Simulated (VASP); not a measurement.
# Pd (Fm-3m) in VASP: single point with PBE

Aim: the single point of Pd with PBE.

Everything below comes from runs of VASP 6.6.1. Logs are shortened: lines on timing, memory, paths and dates and some standing lists are left out, and cuts for length are marked.

### 1 The cell of the first run

The structure is cubic, space group Fm-3m (No. 225). Conventional cell: a = 3.940 Å, b = 3.940 Å, c = 3.940 Å, α = 90.00°, β = 90.00°, γ = 90.00°. Pd (site symmetry m-3m) has 12 Pd at 2.79 Å within 3.7 Å.

### 2 Single point, PBE

The input, POSCAR:

```
Pd
1.0
    0.0000000000      1.9700400000      1.9700400000
    1.9700400000      0.0000000000      1.9700400000
    1.9700400000      1.9700400000      0.0000000000
Pd
1
Direct
    0.0000000000      0.0000000000      0.0000000000
```

The input, INCAR.step1:

```
SYSTEM = Pd
ALGO = Normal ; EDIFF = 1E-6
ENCUT = 400 ; GGA = PE
GGA_COMPAT = .False. ; ISIF = 2
ISMEAR = -1 ; LASPH = .True.
LCHARG = .True. ; LMAXMIX = 4
LORBIT = 11 ; LREAL = .False.
LWAVE = .False. ; NBANDS = 11
NEDOS = 2001 ; NELM = 120
PREC = Accurate ; SIGMA = 0.1
```

The input, KPOINTS.step1:

```
k-points
0
Gamma
  15 15 15
  0 0 0
```

The input, INCAR.step2:

```
SYSTEM = Pd
ALGO = Normal ; EDIFF = 1E-6
ENCUT = 400 ; GGA = PE
GGA_COMPAT = .False. ; ICHARG = 11
ISIF = 2 ; ISMEAR = -5
LASPH = .True. ; LCHARG = .False.
LMAXMIX = 4 ; LORBIT = 11
LREAL = .False. ; LWAVE = .False.
NBANDS = 11 ; NEDOS = 1001
NELM = 120 ; PREC = Accurate
SIGMA = 0.1
```

The input, KPOINTS.step2:

```
k-points
0
Gamma
  23 23 23
  0 0 0
```

Potentials or basis: VASP PAW PBE potentials, release 64 (Pd).

Launch:

```console
> cat potpaw_PBE.64/Pd/POTCAR > POTCAR
> cp INCAR.step1 INCAR
> cp KPOINTS.step1 KPOINTS
> mpirun -np 1 vasp_std > vasp.out
> cp INCAR.step2 INCAR
> cp KPOINTS.step2 KPOINTS
> mpirun -np 1 vasp_std > vasp.out
```

OUTCAR:

```text
SYSTEM = Pd
   EDIFF = 1E-6
   ENCUT = 400
   GGA = PE
   ICHARG = 11
   ISIF = 2
   ISMEAR = -5
   LASPH = .True.
   LORBIT = 11
   LREAL = .False.
   NELM = 120
   PREC = Accurate

 ion  position               nearest neighbor table
   1  0.000  0.000  0.000-

  LATTYP: Found a face centered cubic cell.
 ALAT       =     3.9400800000

  Lattice vectors:

 A1 = (   0.0000000000,   1.9700400000,   1.9700400000)
 A2 = (   1.9700400000,   0.0000000000,   1.9700400000)
 A3 = (   1.9700400000,   1.9700400000,   0.0000000000)

Analysis of symmetry for initial positions (statically):
=====================================================================
 Subroutine PRICEL returns:
 Original cell was already a primitive cell.

 Routine SETGRP: Setting up the symmetry group for a
 face centered cubic supercell.

 Subroutine GETGRP returns: Found 48 space group operations
 (whereof 48 operations were pure point group operations)
 out of a pool of 48 trial point group operations.

The static configuration has the point symmetry O_h .

Analysis of symmetry for dynamics (positions and initial velocities):
=====================================================================
 Subroutine PRICEL returns:
 Original cell was already a primitive cell.

 Routine SETGRP: Setting up the symmetry group for a
 face centered cubic supercell.

 Subroutine GETGRP returns: Found 48 space group operations
 (whereof 48 operations were pure point group operations)
 out of a pool of 48 trial point group operations.

The dynamic configuration has the point symmetry O_h .

 Subroutine INISYM returns: Found 48 space group operations
 (whereof 48 operations are pure point group operations),
 and found     1 'primitive' translations

----------------------------------------------------------------------------------------

                                     Primitive cell

  volume of cell :      15.2917

  direct lattice vectors                    reciprocal lattice vectors
     0.000000000  1.970040000  1.970040000    -0.253801953  0.253801953  0.253801953
     1.970040000  0.000000000  1.970040000     0.253801953 -0.253801953  0.253801953
     1.970040000  1.970040000  0.000000000     0.253801953  0.253801953 -0.253801953

  length of vectors
     2.786057286  2.786057286  2.786057286     0.439597878  0.439597878  0.439597878

  position of ions in fractional coordinates (direct lattice)
     0.000000000  0.000000000  0.000000000

  ion indices of the primitive-cell ions
   primitive index   ion index
                 1           1

----------------------------------------------------------------------------------------

 KPOINTS: k-points

Automatic generation of k-mesh.
 Grid dimensions read from file:
 generate k-points for:   23   23   23

 Generating k-lattice:

  Cartesian coordinates                     Fractional coordinates (reciprocal lattice)
    -0.011034868  0.011034868  0.011034868     0.043478261  0.000000000  0.000000000
     0.011034868 -0.011034868  0.011034868     0.000000000  0.043478261  0.000000000
     0.011034868  0.011034868 -0.011034868     0.000000000  0.000000000  0.043478261

  Length of vectors
     0.019112951  0.019112951  0.019112951

  Shift w.r.t. Gamma in fractional coordinates (k-lattice)
     0.000000000  0.000000000  0.000000000

 TETIRR: Found   1662 inequivalent tetrahedra from    73002

 Subroutine IBZKPT returns following result:
 ===========================================

 Found    364 irreducible k-points:

 Following reciprocal coordinates:
            Coordinates               Weight
  0.000000  0.000000  0.000000      1.000000
  0.043478  0.000000  0.000000      8.000000
  0.086957  0.000000  0.000000      8.000000
  0.130435  0.000000  0.000000      8.000000
  0.173913  0.000000  0.000000      8.000000
  0.217391  0.000000  0.000000      8.000000
[... 16 lines left out ...]
  0.478261  0.043478  0.000000     24.000000
 -0.478261  0.043478  0.000000     24.000000
 [... further k-points ...]
   k-points           NKPTS =    364   k-points in BZ     NKDIM =    364   number of bands    NBANDS=     11
   number of dos      NEDOS =   1001   number of ions     NIONS =      1
   total plane-waves  NPLWV =   5832
   dimension x,y,z NGX =    18 NGY =   18 NGZ =   18
   dimension x,y,z NGXF=    36 NGYF=   36 NGZF=   36
   ions per type =               1
   NGX,Y,Z   is equivalent  to a cutoff of  10.74, 10.74, 10.74 a.u.
   NGXF,Y,Z  is equivalent  to a cutoff of  21.48, 21.48, 21.48 a.u.
 SYSTEM =  Pd
   PREC   = accura    normal or accurate (medium, high low for compatibility)
   ISTART =      0    job   : 0-new  1-cont  2-samecut
   ICHARG =     11    charge: 1-file 2-atom 10-const
   ISPIN  =      1    spin polarized calculation?
   LNONCOLLINEAR =      F non collinear calculations
   LSORBIT =      F    spin-orbit coupling
   LASPH  =      T    aspherical Exc in radial PAW
   ENCUT  =  400.0 eV  29.40 Ry    5.42 a.u.   4.54  4.54  4.54*2*pi/ulx,y,z
   NELM   =    120;   NELMIN=  2; NELMDL=  0     # of ELM steps
   EDIFF  = 0.1E-05   stopping-criterion for ELM
   LREAL  =      F    real-space projection
[... 7 lines left out ...]
   TEBEG  =    0.0;   TEEND  =   0.0 temperature during run
   PSTRESS=    0.0 pullay stress
   NELECT =      10.0000    total number of electrons
   NUPDOWN=      -1.0000    fix difference up-down
   EMIN   =  10.00;   EMAX   =-10.00  energy-range for DOS
   EFERMI =   0.00;   METHOD = LEGACY
   ISMEAR =    -5;   SIGMA  =   0.10  broadening in eV -4-tet -1-fermi 0-gaus
   EFERMI_NEDOS =   21; number of points for ismear=-14 and -15
   IALGO  =     38    algorithm
   IMIX   =      4    mixing-type and parameters
     AMIX     =   0.40;   BMIX     =  1.00
     AMIX_MAG =   1.60;   BMIX_MAG =  1.00
  volume/ion in A,a.u.               =      15.29       103.19
  Fermi-wavevector in a.u.,A,eV,Ry     =   1.420986  2.685274 27.472899  2.019201
  Thomas-Fermi vector in A             =   2.541843
   LORBIT       =     11    0 simple, 1 ext, 2 COOP (PROOUT), +10 PAW based schemes
   GGA     = PE    functional components
   LHFCALC =     F    Hartree Fock is set to
   AEXX    =    0.0000 exact exchange contribution
   IVDW    =     0    specifies the selected vdW correction
   LEPSILON=     F    determine dielectric tensor
   LRPA    =     F    only Hartree local field effects (RPA)
 non-spin polarized calculation
 Fermi weights with tetrahedron method with Bloechl corrections
  energy-cutoff  :      400.00
  volume of cell :       15.29
 maximum number of plane-waves:       291

 number of electron       9.9999993 magnetization

 Free energy of the ion-electron system (eV)
  ---------------------------------------------------
  ext. energy  EPLUGINS =         0.00000000
  ---------------------------------------------------
  free energy    TOTEN  =        -5.21626017 eV

  energy without entropy =       -5.21626017  energy(sigma->0) =       -5.21626017

 E-fermi :   9.1651     XC(G=0): -12.9617

 val. band max:        9.1825743160   @ k =   0.4348   0.2174   0.0000
 cond. band min:       9.1688638782   @ k =  -0.3478   0.0435   0.0000
 fundamental gap:     -0.0137104378
 Fermi energy:         9.1651286693

 k-point     1 :       0.0000    0.0000    0.0000
  band No.  band energies     occupation
      1       2.3221      2.00000
      2       6.5051      2.00000
      3       6.5051      2.00000
      4       6.5051      2.00000
      5       8.0200      2.00000
      6       8.0200      2.00000
      7      26.3580      0.00000
      8      30.9267      0.00000
      9      30.9267      0.00000
     10      30.9267      0.00000
     11      35.5024      0.00000

 k-point     2 :       0.0435    0.0000    0.0000
  band No.  band energies     occupation
      1       2.3890      2.00000
      2       6.4817      2.00000
      3       6.5282      2.00000
      4       6.5282      2.00000
      5       8.0089      2.00000
      6       8.0089      2.00000
      7      26.4257      0.00000
      8      30.4350      0.00000
      9      30.9992      0.00000
     10      30.9992      0.00000
     11      35.5949      0.00000

 k-point     3 :       0.0870    0.0000    0.0000
  band No.  band energies     occupation
      1       2.5857      2.00000
      2       6.4185      2.00000
      3       6.5921      2.00000
      4       6.5921      2.00000
      5       7.9818      2.00000
      6       7.9818      2.00000
      7      26.5953      0.00000
      8      29.3329      0.00000
      9      31.2090      0.00000
     10      31.2090      0.00000
     11      35.6332      0.00000

 k-point     4 :       0.1304    0.0000    0.0000
  band No.  band energies     occupation
      1       2.8977      2.00000
      2       6.3377      2.00000
      3       6.6795      2.00000
      4       6.6795      2.00000
      5       7.9570      2.00000
      6       7.9570      2.00000
      7      26.6924      0.00000
      8      28.1276      0.00000
      9      31.5306      0.00000
     10      31.5306      0.00000
     11      35.6498      0.00000

 k-point     5 :       0.1739    0.0000    0.0000
  band No.  band energies     occupation
      1       3.2934      2.00000
      2       6.2811      2.00000
      3       6.7592      2.00000
      4       6.7592      2.00000
      5       7.9677      2.00000
      6       7.9677      2.00000
      7      25.9990      0.00000
      8      27.5640      0.00000
      9      31.9127      0.00000
     10      31.9127      0.00000
     11      34.9456      0.00000
[... 211 lines left out ...]
 k-point    21 :       0.3913    0.0435    0.0000
  band No.  band energies     occupation
      1       4.2863      2.00000
      2       6.5351      2.00000
      3       6.6228      2.00000
      4       8.0101      2.00000
      5       8.9278      2.00000
      6       9.1694      0.59958
      7      18.8508      0.00000
      8      26.2507      0.00000
      9      30.1232      0.00000
     10      31.0387      0.00000
     11      35.5791      0.00000

 k-point    22 :       0.4348    0.0435    0.0000
  band No.  band energies     occupation
      1       4.2485      2.00000
      2       6.4705      2.00000
      3       6.5570      2.00000
      4       8.4823      2.00000
      5       9.0782      2.00030
      6       9.8206     -0.03456
      7      17.5007      0.00000
      8      25.9616      0.00000
      9      29.8260      0.00000
     10      30.3334      0.00000
     11      35.8645      0.00000

 k-point    23 :       0.4783    0.0435    0.0000
  band No.  band energies     occupation
      1       4.2182      2.00000
      2       6.4335      2.00000
      3       6.5135      2.00000
      4       8.7426      2.00000
      5       9.1527      1.99855
      6      10.4447      0.00000
      7      16.5213      0.00000
      8      25.7880      0.00000
      9      29.7152      0.00000
     10      29.8348      0.00000
     11      35.8890      0.00000

 k-point    24 :      -0.4783    0.0435    0.0000
  band No.  band energies     occupation
      1       4.2100      2.00000
      2       6.4280      2.00000
      3       6.4981      2.00000
      4       8.8323      2.00000
      5       9.1381      2.00000
      6      10.6544      0.00000
      7      16.2340      0.00000
      8      25.7419      0.00000
      9      29.5696      0.00000
     10      29.8344      0.00000
     11      35.6515      0.00000

 [... further k-points ...]

------------------------ aborting loop because EDIFF is reached ----------------------------------------

  FORCE on cell =-STRESS in cart. coord.  units (eV):
  Direction    XX          YY          ZZ          XY          YZ          ZX
  --------------------------------------------------------------------------------------
  -------------------------------------------------------------------------------------
  Total        0.0353757      0.0353757      0.0353757      0.0000000      0.0000000      0.0000000
  in kB        3.7064671      3.7064671      3.7064671      0.0000000      0.0000000      0.0000000
  external PRESSURE =       3.7064671 kB  Pullay stress =       0.0000000 kB

 VOLUME and BASIS-vectors are now :
 -----------------------------------------------------------------------------
  energy-cutoff  :      400.00
  volume of cell :       15.29
      direct lattice vectors                 reciprocal lattice vectors
     0.000000000  1.970040000  1.970040000    -0.253801953  0.253801953  0.253801953
     1.970040000  0.000000000  1.970040000     0.253801953 -0.253801953  0.253801953
     1.970040000  1.970040000  0.000000000     0.253801953  0.253801953 -0.253801953

 POSITION                                       TOTAL-FORCE (eV/Angst)
 -----------------------------------------------------------------------------------
      0.00000      0.00000      0.00000         0.000000     -0.000000     -0.000000
 -----------------------------------------------------------------------------------
    total drift:                               -0.000000     -0.000000     -0.000000

  FREE ENERGIE OF THE ION-ELECTRON SYSTEM (eV)
  ---------------------------------------------------
  free  energy   TOTEN  =        -5.2162601665 eV

  energy  without entropy=       -5.2162601665  energy(sigma->0) =       -5.21626017

 total charge

# of ion       s       p       d       tot
------------------------------------------
    1        0.471   0.439   8.459   9.368
```

Wall time 27 s (1 thread of Intel Xeon 8481C, shared host); peak memory 0.15 GiB.

Results:

| Property | Result |
| --- | --- |
| Valence electrons inside the program's atomic spheres | Pd 9.37 |
